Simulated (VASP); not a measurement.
# C (P4/mmm) in VASP: notebook, part 2 of 2

VASP 6.6.1. The steps go on from the part before.

**4. Relaxation of cell and atoms, PBE**

This run uses another cell than the first one, of 5.75 Å³/atom.

Contents of INCAR:

```
SYSTEM = C
PREC = Accurate
ENCUT = 600
EDIFF = 1E-7
ISMEAR = 0
SIGMA = 0.1
LREAL = .False.
LASPH = .True.
NELM = 120
ALGO = Normal
ISIF = 3
LWAVE = .False.
LCHARG = .False.
GGA = PE
IBRION = 2
NSW = 90
EDIFFG = -0.04
GGA_COMPAT = .False.
NELMIN = 4
```

Contents of KPOINTS:

```
Automatic mesh
0
Gamma
  10 10 8
  0 0 0
```

Contents of POSCAR:

```
C
1.0
    1.6797370800      0.0000000000      0.0000000000
    0.0000000000      1.6797370800      0.0000000000
    0.0000000000      0.0000000000      2.0396093200
C
1
Direct
    0.0000000000      0.0000000000      0.0000000000
```

Potentials or basis: VASP PAW PBE potentials, release 64 (C).

Launch:

```console
cat potpaw_PBE.64/C/POTCAR > POTCAR
mpirun -np 1 vasp_std > vasp.out
```

OUTCAR:

```text
SYSTEM = C
   PREC = Accurate
   ENCUT = 600
   EDIFF = 1E-7
   ISMEAR = 0
   LREAL = .False.
   LASPH = .True.
   NELM = 120
   ISIF = 3
   GGA = PE
   IBRION = 2
   NSW = 90
   EDIFFG = -0.04
   NELMIN = 4

 ion  position               nearest neighbor table
   1  0.000  0.000  0.000-

  LATTYP: Found a simple tetragonal cell.
 ALAT       =     1.6797370800
 C/A-ratio  =     1.2142431957

  Lattice vectors:

 A1 = (   1.6797370800,   0.0000000000,   0.0000000000)
 A2 = (   0.0000000000,   1.6797370800,   0.0000000000)
 A3 = (   0.0000000000,   0.0000000000,   2.0396093200)

Analysis of symmetry for initial positions (statically):
=====================================================================
 Subroutine PRICEL returns:
 Original cell was already a primitive cell.

 Routine SETGRP: Setting up the symmetry group for a
 simple tetragonal supercell.

 Subroutine GETGRP returns: Found 16 space group operations
 (whereof 16 operations were pure point group operations)
 out of a pool of 16 trial point group operations.

The static configuration has the point symmetry D_4h.

Analysis of symmetry for dynamics (positions and initial velocities):
=====================================================================
 Subroutine PRICEL returns:
 Original cell was already a primitive cell.

 Routine SETGRP: Setting up the symmetry group for a
 simple tetragonal supercell.

 Subroutine GETGRP returns: Found 16 space group operations
 (whereof 16 operations were pure point group operations)
 out of a pool of 16 trial point group operations.

The dynamic configuration has the point symmetry D_4h.

 Subroutine INISYM returns: Found 16 space group operations
 (whereof 16 operations are pure point group operations),
[... 121 lines left out ...]
   AEXX    =    0.0000 exact exchange contribution
   IVDW    =     0    specifies the selected vdW correction
   LEPSILON=     F    determine dielectric tensor
   LRPA    =     F    only Hartree local field effects (RPA)
 conjugate gradient relaxation of ions
 non-spin polarized calculation
 Gauss-broadening in eV      SIGMA  =   0.10
  energy-cutoff  :      600.00
  volume of cell :        5.75
 maximum number of plane-waves:       205
 NGX is ok and might be reduce to    14

--------------------------------------- Ionic step        1  -------------------------------------------

 number of electron       4.0000000 magnetization

 Free energy of the ion-electron system (eV)
  ---------------------------------------------------
  ext. energy  EPLUGINS =         0.00000000
  ---------------------------------------------------
  free energy    TOTEN  =        -6.51175732 eV

  energy without entropy =       -6.51035036  energy(sigma->0) =       -6.51105384

------------------------ aborting loop because EDIFF is reached ----------------------------------------

  FORCE on cell =-STRESS in cart. coord.  units (eV):
  Direction    XX          YY          ZZ          XY          YZ          ZX
  --------------------------------------------------------------------------------------
  -------------------------------------------------------------------------------------
  Total        0.4856654      0.4856654     -0.3954017      0.0000000      0.0000000     -0.0000000
  in kB      135.2129129    135.2129129   -110.0828222      0.0000000      0.0000000     -0.0000000
  external PRESSURE =      53.4476679 kB  Pullay stress =       0.0000000 kB
[... 127 lines left out ...]
--------------------------------------- Ionic step        5  -------------------------------------------

 number of electron       4.0000000 magnetization

 Free energy of the ion-electron system (eV)
  ---------------------------------------------------
  ext. energy  EPLUGINS =         0.00000000
  ---------------------------------------------------
  free energy    TOTEN  =        -6.52391965 eV

  energy without entropy =       -6.52269117  energy(sigma->0) =       -6.52330541

 E-fermi :   9.9966     XC(G=0): -13.6852

 val. band max:        9.8887794955   @ k =   0.5000   0.1000   0.3750
 cond. band min:      10.0247814566   @ k =   0.4000   0.2000   0.3750
 fundamental gap:      0.1360019611
 Fermi energy:         9.9966365228

 k-point     1 :       0.0000    0.0000    0.0000
  band No.  band energies     occupation
      1     -11.3985      2.00000
      2      14.4552      0.00000
      3      22.4409      0.00000
      4      22.4409      0.00000
      5      29.5700      0.00000
      6      39.3898      0.00000
[... 199 lines left out ...]
 k-point    24 :       0.2000    0.0000    0.1250
  band No.  band energies     occupation
      1      -9.2287      2.00000
      2      12.4451      0.00000
      3      15.2430      0.00000
      4      23.7512      0.00000
      5      34.2258      0.00000
      6      43.1503      0.00000

 [... further k-points ...]

------------------------ aborting loop because EDIFF is reached ----------------------------------------

  FORCE on cell =-STRESS in cart. coord.  units (eV):
  Direction    XX          YY          ZZ          XY          YZ          ZX
  --------------------------------------------------------------------------------------
  -------------------------------------------------------------------------------------
  Total        0.0192822      0.0192822      0.0144448      0.0000000      0.0000000      0.0000000
  in kB        5.4209085      5.4209085      4.0609272      0.0000000      0.0000000      0.0000000
  external PRESSURE =       4.9675814 kB  Pullay stress =       0.0000000 kB
[... 16 lines left out ...]
  FREE ENERGIE OF THE ION-ELECTRON SYSTEM (eV)
  ---------------------------------------------------
  free  energy   TOTEN  =        -6.5239196480 eV

  energy  without entropy=       -6.5226911726  energy(sigma->0) =       -6.52330541

 reached required accuracy - stopping structural energy minimisation
```

Run time: 10 s. Hardware: 1 thread of Intel Xeon 8481C, shared host; peak memory 0.11 GiB.

Results:

- Free energy: -6.5239 eV
- Relaxed volume: 5.70 Å³/atom
- Relaxed cell: a = 1.699 Å, b = 1.699 Å, c = 1.973 Å, α = 90.00°, β = 90.00°, γ = 90.00°
- Space group after relaxing (to 0.1 Å): P4/mmm (No. 123)
- Energy gained by relaxing: 12.2 meV/atom
- Ionic steps: 5
- Pressure after relaxing: 0.5 GPa
- Band gap on the k mesh: zero (bands 2 and 3 overlap by 8.99 eV)

Stress tensor (GPa, compression positive):
```
0.54 0.00 0.00
0.00 0.54 0.00
0.00 0.00 0.41
```

The path:
| step | energy change (eV) | largest force (eV/Å) | pressure (GPa) | volume (Å³) |
| --- | --- | --- | --- | --- |
| 1 | 0.0000 | 0.0000 | 5.34 | 5.75 |
| 2 | -0.0049 | 0.0000 | -11.25 | 5.91 |
| 3 | -0.0082 | 0.0000 | -4.76 | 5.85 |
| 4 | -0.0118 | 0.0000 | -1.22 | 5.74 |
| 5 | -0.0122 | 0.0000 | 0.50 | 5.70 |

Final structure:
```
C
1.0
     1.69948    0.00000    0.00000
     0.00000    1.69948    0.00000
     0.00000    0.00000    1.97316
C
1
Direct
  0.00000 0.00000 0.00000
```

Levels at points of the mesh, in eV from the Fermi level:
```
           k point  band 1  band 2  band 3  band 4  band 5
(0.00, 0.00, 0.00)  -21.40    4.46   12.44   12.44   19.57
(0.50, 0.00, 0.00)  -11.43  -10.51    9.21   16.14   27.25
(0.50, 0.50, 0.00)   -4.56   -4.56    1.16   10.20   13.05
(0.00, 0.00, 0.50)  -15.02  -11.60   14.16   14.16   31.09
(0.50, 0.00, 0.50)   -7.60   -3.96   -3.85    8.36   17.42
(0.50, 0.50, 0.50)   -1.62   -1.62    2.34    8.98   16.65
```

Caveat: the k points lie up to 0.40 Å⁻¹ apart in the final cell, too coarse for converged energies and pressures of a metal.

**5. Single point, PBE, collinear spin**

This run uses another cell than the first one, of 5.75 Å³/atom.

Contents of INCAR:

```
PREC     = Accurate       # precision mode
ENCUT    = 600            # plane-wave cutoff, eV
EDIFF    = 1E-6           # SCF threshold, eV
ISMEAR   = 0              # smearing method
SIGMA    = 0.1            # smearing width, eV
LREAL    = False          # projectors in reciprocal space
LASPH    = True           # aspherical terms in the spheres
NELM     = 200            # most SCF steps
ALGO     = Normal         # electronic algorithm
ISIF     = 2              # what is computed and relaxed
LWAVE    = False          # write WAVECAR
LCHARG   = False          # write CHGCAR
ISPIN    = 2              # spin polarisation
MAGMOM   = 1              # initial moments
LORBIT   = 11             # projections on sites
GGA      = PE             # functional
NBANDS   = 12             # bands
GGA_COMPAT= False
```

Contents of KPOINTS:

```
Automatic mesh
0
Gamma
  10 10 8
```

POSCAR is that of step 4.

Potentials or basis: VASP PAW PBE potentials, release 64 (C).

Launch:

```console
cat potpaw_PBE.64/C/POTCAR > POTCAR
mpirun -np 1 vasp_std > vasp.out
```

OUTCAR:

```text
PREC = Accurate
   ENCUT = 600
   EDIFF = 1E-6
   ISMEAR = 0
   LREAL = False
   LASPH = True
   NELM = 200
   ISIF = 2
   ISPIN = 2
   LORBIT = 11
   GGA = PE

 ion  position               nearest neighbor table
   1  0.000  0.000  0.000-

  LATTYP: Found a simple tetragonal cell.
 ALAT       =     1.6797370800
 C/A-ratio  =     1.2142431957

  Lattice vectors:

 A1 = (   1.6797370800,   0.0000000000,   0.0000000000)
 A2 = (   0.0000000000,   1.6797370800,   0.0000000000)
 A3 = (   0.0000000000,   0.0000000000,   2.0396093200)

Analysis of symmetry for initial positions (statically):
=====================================================================
 Subroutine PRICEL returns:
 Original cell was already a primitive cell.

 Routine SETGRP: Setting up the symmetry group for a
 simple tetragonal supercell.

 Subroutine GETGRP returns: Found 16 space group operations
 (whereof 16 operations were pure point group operations)
 out of a pool of 16 trial point group operations.

The static configuration has the point symmetry D_4h.

Analysis of symmetry for dynamics (positions and initial velocities):
=====================================================================
 Subroutine PRICEL returns:
 Original cell was already a primitive cell.

 Routine SETGRP: Setting up the symmetry group for a
 simple tetragonal supercell.

 Subroutine GETGRP returns: Found 16 space group operations
 (whereof 16 operations were pure point group operations)
 out of a pool of 16 trial point group operations.

The dynamic configuration has the point symmetry D_4h.

Analysis of structural, dynamic, and magnetic symmetry:
=====================================================================
 Subroutine PRICEL returns:
 Original cell was already a primitive cell.

 Routine SETGRP: Setting up the symmetry group for a
 simple tetragonal supercell.

 Subroutine GETGRP returns: Found 16 space group operations
 (whereof 16 operations were pure point group operations)
 out of a pool of 16 trial point group operations.

The overall configuration has the point symmetry D_4h.

 Subroutine INISYM returns: Found 16 space group operations
 (whereof 16 operations are pure point group operations),
 and found     1 'primitive' translations

----------------------------------------------------------------------------------------

                                     Primitive cell

  volume of cell :       5.7548

  direct lattice vectors                    reciprocal lattice vectors
     1.679737080  0.000000000  0.000000000     0.595331265  0.000000000  0.000000000
     0.000000000  1.679737080  0.000000000     0.000000000  0.595331265  0.000000000
     0.000000000  0.000000000  2.039609320     0.000000000  0.000000000  0.490289974

  length of vectors
     1.679737080  1.679737080  2.039609320     0.595331265  0.595331265  0.490289974

  position of ions in fractional coordinates (direct lattice)
     0.000000000  0.000000000  0.000000000

  ion indices of the primitive-cell ions
   primitive index   ion index
                 1           1

----------------------------------------------------------------------------------------

 KPOINTS: Automatic mesh

[... 73 lines left out ...]
   ISIF   =      2    stress and relaxation
   ISYM   =      2    0-nonsym 1-usesym 2-fastsym
   POTIM  = 0.5000    time-step for ionic-motion
   TEBEG  =    0.0;   TEEND  =   0.0 temperature during run
   PSTRESS=    0.0 pullay stress
   NELECT =       4.0000    total number of electrons
   NUPDOWN=      -1.0000    fix difference up-down
   EMIN   =  10.00;   EMAX   =-10.00  energy-range for DOS
   EFERMI =   0.00;   METHOD = LEGACY
   ISMEAR =     0;   SIGMA  =   0.10  broadening in eV -4-tet -1-fermi 0-gaus
   EFERMI_NEDOS =   21; number of points for ismear=-14 and -15
   IALGO  =     38    algorithm
   IMIX   =      4    mixing-type and parameters
     AMIX     =   0.40;   BMIX     =  1.00
     AMIX_MAG =   1.60;   BMIX_MAG =  1.00
  volume/ion in A,a.u.               =       5.75        38.84
  Fermi-wavevector in a.u.,A,eV,Ry     =   1.450168  2.740420 28.612875  2.102987
  Thomas-Fermi vector in A             =   2.567811
   LORBIT       =     11    0 simple, 1 ext, 2 COOP (PROOUT), +10 PAW based schemes
   GGA     = PE    functional components
   LHFCALC =     F    Hartree Fock is set to
   AEXX    =    0.0000 exact exchange contribution
   IVDW    =     0    specifies the selected vdW correction
   LEPSILON=     F    determine dielectric tensor
   LRPA    =     F    only Hartree local field effects (RPA)
 spin polarized calculation
 Gauss-broadening in eV      SIGMA  =   0.10
  energy-cutoff  :      600.00
  volume of cell :        5.75
 maximum number of plane-waves:       205
 NGX is ok and might be reduce to    14

 number of electron       4.0000000 magnetization      -0.0000879

 number of electron       4.0000000 magnetization       0.0000911

 Free energy of the ion-electron system (eV)
  ---------------------------------------------------
  ext. energy  EPLUGINS =         0.00000000
  ---------------------------------------------------
  free energy    TOTEN  =        -6.51175719 eV

  energy without entropy =       -6.51035028  energy(sigma->0) =       -6.51105373

 E-fermi :   9.9545     XC(G=0): -13.6088

 val. band max:        9.9514648053   @ k =   0.5000   0.3000   0.5000
 cond. band min:       9.9661545222   @ k =   0.3000   0.2000   0.1250
 fundamental gap:      0.0146897169
 Fermi energy:         9.9544812372

 spin component 1

 k-point     1 :       0.0000    0.0000    0.0000
  band No.  band energies     occupation
      1     -11.4961      1.00000
      2      12.8891      0.00000
      3      22.9888      0.00000
      4      22.9888      0.00000
      5      27.4201      0.00000
      6      40.1984      0.00000
      7      45.9798      0.00000
      8      60.8518      0.00000
      9      68.0563      0.00000
     10      68.0563      0.00000
     11      73.8467      0.00000
     12      73.8467      0.00000
[... 333 lines left out ...]
      1      -9.3347      1.00000
      2      11.4570      0.00000
      3      15.2919      0.00000
      4      24.2904      0.00000
      5      32.1293      0.00000
      6      43.6281      0.00000
      7      47.4949      0.00000
      8      53.4624      0.00000
      9      63.7181      0.00000
     10      63.8153      0.00000
     11      71.5835      0.00000
     12      72.5215      0.00000

 [... further k-points ...]

 spin component 2

 k-point     1 :       0.0000    0.0000    0.0000
  band No.  band energies     occupation
      1     -11.4961      1.00000
      2      12.8891      0.00000
      3      22.9888      0.00000
      4      22.9888      0.00000
      5      27.4205      0.00000
      6      40.1984      0.00000
      7      45.9803      0.00000
      8      60.8523      0.00000
      9      68.0569      0.00000
     10      68.0569      0.00000
     11      73.8465      0.00000
     12      73.8465      0.00000
[... 333 lines left out ...]
      1      -9.3347      1.00000
      2      11.4570      0.00000
      3      15.2919      0.00000
      4      24.2905      0.00000
      5      32.1297      0.00000
      6      43.6285      0.00000
      7      47.4950      0.00000
      8      53.4627      0.00000
      9      63.7184      0.00000
     10      63.8156      0.00000
     11      71.5835      0.00000
     12      72.5217      0.00000

 [... further k-points ...]

------------------------ aborting loop because EDIFF is reached ----------------------------------------

  FORCE on cell =-STRESS in cart. coord.  units (eV):
  Direction    XX          YY          ZZ          XY          YZ          ZX
  --------------------------------------------------------------------------------------
  -------------------------------------------------------------------------------------
  Total        0.4860133      0.4860133     -0.3955091      0.0000000     -0.0000000      0.0000000
  in kB      135.3097625    135.3097625   -110.1127053      0.0000000     -0.0000000      0.0000000
  external PRESSURE =      53.5022732 kB  Pullay stress =       0.0000000 kB

 VOLUME and BASIS-vectors are now :
 -----------------------------------------------------------------------------
  energy-cutoff  :      600.00
  volume of cell :        5.75
      direct lattice vectors                 reciprocal lattice vectors
     1.679737080  0.000000000  0.000000000     0.595331265  0.000000000  0.000000000
     0.000000000  1.679737080  0.000000000     0.000000000  0.595331265  0.000000000
     0.000000000  0.000000000  2.039609320     0.000000000  0.000000000  0.490289974

 POSITION                                       TOTAL-FORCE (eV/Angst)
 -----------------------------------------------------------------------------------
      0.00000      0.00000      0.00000         0.000000      0.000000      0.000000
 -----------------------------------------------------------------------------------
    total drift:                               -0.000000      0.000000      0.000000

  FREE ENERGIE OF THE ION-ELECTRON SYSTEM (eV)
  ---------------------------------------------------
  free  energy   TOTEN  =        -6.5117571907 eV

  energy  without entropy=       -6.5103502768  energy(sigma->0) =       -6.51105373

 total charge

# of ion       s       p       d       tot
------------------------------------------
    1        0.886   1.436   0.000   2.322

 magnetization (x)

# of ion       s       p       d       tot
------------------------------------------
    1       -0.000  -0.000   0.000  -0.000
```

Run time: 16 s. Hardware: 1 thread of Intel Xeon 8481C, shared host; peak memory 0.12 GiB.

What came out:

| Property | Result |
| --- | --- |
| Free energy | -6.5118 eV |
| Pressure | 5.4 GPa |
| Band gap on the k mesh | zero (filled and empty bands overlap) |
| Net moment | 0.00 μB per cell |
| Valence electrons inside the program's atomic spheres | C 2.32 |

Levels at points of the mesh, in eV from the Fermi level:
Spin up:
| k point | band 1 | band 2 | band 3 | band 4 | band 5 |
| --- | --- | --- | --- | --- | --- |
| (0.00, 0.00, 0.00) | -21.45 | 2.93 | 13.03 | 13.03 | 17.47 |
| (0.50, 0.00, 0.00) | -11.51 | -10.14 | 8.15 | 16.85 | 25.98 |
| (0.50, 0.50, 0.00) | -4.44 | -4.44 | 2.06 | 10.52 | 12.35 |
| (0.00, 0.00, 0.50) | -15.89 | -11.64 | 14.41 | 14.41 | 30.71 |
| (0.50, 0.00, 0.50) | -8.25 | -4.33 | -3.57 | 8.28 | 17.83 |
| (0.50, 0.50, 0.50) | -2.01 | -2.01 | 3.07 | 8.94 | 16.21 |
Spin down:
| k point | band 1 | band 2 | band 3 | band 4 | band 5 | band 6 |
| --- | --- | --- | --- | --- | --- | --- |
| (0.00, 0.00, 0.00) | -21.45 | 2.93 | 13.03 | 13.03 | 17.47 | 30.24 |
| (0.50, 0.00, 0.00) | -11.51 | -10.14 | 8.15 | 16.85 | 25.98 | 29.10 |
| (0.50, 0.50, 0.00) | -4.44 | -4.44 | 2.06 | 10.52 | 12.35 | 36.98 |
| (0.00, 0.00, 0.50) | -15.89 | -11.64 | 14.41 | 14.41 | 30.71 | 34.53 |
| (0.50, 0.00, 0.50) | -8.25 | -4.33 | -3.57 | 8.28 | 17.83 | 41.55 |
| (0.50, 0.50, 0.50) | -2.01 | -2.01 | 3.07 | 8.94 | 16.21 | 19.32 |

Caveat: the k points lie up to 0.39 Å⁻¹ apart, too coarse for converged energies and pressures of a metal.

**6. The runs side by side**

```csv
task,spin,cell,k mesh,gap on the mesh (eV),pressure (GPa)
single point,off,"a = 1.700, b = 1.700, c = 1.975 Å, 1 atom",10 × 10 × 8,none,-0.1
single point,off,"a = 1.684, b = 1.684, c = 2.049 Å, 1 atom",32 × 32 × 28,none,-0.1
relaxation of cell and atoms,off,"relaxed from a = 1.680, b = 1.680, c = 2.040 Å, 1 atom",10 × 10 × 8,none,0.5
single point,collinear,"a = 1.680, b = 1.680, c = 2.040 Å, 1 atom",10 × 10 × 8,none,5.4
```

Alike in all rows: level PBE; potentials or basis VASP PAW PBE potentials, release 64 (C); cutoff (eV) 600; smearing gaussian 0.1 eV.

Caveats: some runs use coarse meshes.

Absolute energies hang on the potentials; compare differences alone.

The gap in the log of VASP goes by the Fermi energy; the results here count the filled bands.